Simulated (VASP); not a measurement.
Write the native input for VASP 6.6.1 that does the following.

- Task: single point
- Functional: PBE
- Dispersion: D3(BJ)
- Potentials or basis: VASP PAW PBE potentials, release 64 (C, H)
- Cutoff: 520 eV
- k mesh: 2 × 2 × 2
- Occupations: fermi-dirac, width 0.02 eV
- Spin: collinear spin, ferromagnetic start
- Starting moments: [0.0, 0.0, 0.0, 0.0, 0.0, 0.0, 0.0, 0.0, 0.0, 0.0, 0.0, 0.0, 0.0, 0.0, 0.0, 0.0, 1.0] μB
- Dipole correction: no
- Further INCAR settings: LREAL = Auto; ALGO = Normal; EDIFF = 1e-07; NBANDS = 50

The structure of HC16 (a cell with a defect) lies in POSCAR:

```
HC16
1.0
    0.0000000000      3.5700000000      3.5700000000
    3.5700000000      0.0000000000      3.5700000000
    3.5700000000      3.5700000000      0.0000000000
C H
16 1
Direct
    0.0220868347     -0.0610784314      0.0110224090
    0.1287535014      0.0850560224      0.1351120448
   -0.0173809524     -0.0276050420      0.5174089636
    0.1014565826      0.0862745098      0.6463305322
    0.0122408964      0.4571708683      0.0039775910
    0.1089075630      0.5835014006      0.1377591036
   -0.0093977591      0.4561764706      0.5222829132
    0.1003221289      0.5962885154      0.6530392157
    0.5032072829     -0.0476330532     -0.0045518207
    0.6539495798      0.0698879552      0.1254901961
    0.4986694678     -0.0342436975      0.5046918768
    0.6326190476      0.0953081232      0.6123109244
    0.4907002801      0.4805602241     -0.0212605042
    0.6351680672      0.5802380952      0.1114705882
    0.4963165266      0.4444117647      0.4972689076
    0.6051820728      0.6110084034      0.6131932773
    0.3147198880      0.4960084034      0.3508543417
```

One way to write it, as run:

INCAR

```
SYSTEM = HC16
ALGO     = Normal         ! electronic algorithm
EDIFF    = 1E-7           ! SCF threshold, eV
ENCUT    = 520            ! plane-wave cutoff, eV
GGA      = PE             ! functional
ISIF     = 2              ! what is computed and relaxed
ISMEAR   = -1             ! smearing method
ISPIN    = 2              ! spin polarisation
IVDW     = 12             ! dispersion correction
LASPH    = .TRUE.         ! aspherical terms in the spheres
LCHARG   = .FALSE.        ! write CHGCAR
LORBIT   = 11             ! projections on sites
LREAL    = Auto         
LWAVE    = .FALSE.        ! write WAVECAR
MAGMOM   = 0 0 0 0 0 0 0 0 0 0 0 0 0 0 0 0 1 ! initial moments
NBANDS   = 50             ! bands
NELM     = 150            ! most SCF steps
PREC     = Accurate       ! precision mode
SIGMA    = 0.02           ! smearing width, eV
```

KPOINTS

```
k-points
0
G
  2 2 2
  0 0 0
```

Potentials or basis: VASP PAW PBE potentials, release 64 (C, H).

Launch:

```console
$ cat potpaw_PBE.64/C/POTCAR potpaw_PBE.64/H/POTCAR > POTCAR
$ mpirun -np 1 vasp_std > vasp.out
```

Results of the run:

```
Pressure                                              : 14.8 GPa
Largest force                                         : 4.789 eV/Å
Net moment                                            : 0.00 μB per cell
Valence electrons inside the program's atomic spheres : C 2.64, 2.57, 2.59, 2.66, 2.62, 2.55, 2.53, 2.49, 2.58, 2.68, 2.56, 2.60; H 0.64
Dispersion energy per atom                            : -0.190 eV
```

Caveat: the k points lie up to 0.76 Å⁻¹ apart.

It took 79 s on 1 thread of Intel(R) Xeon(R) 6975P-C (Granite Rapids), with other jobs on the host, peak memory 0.33 GiB.
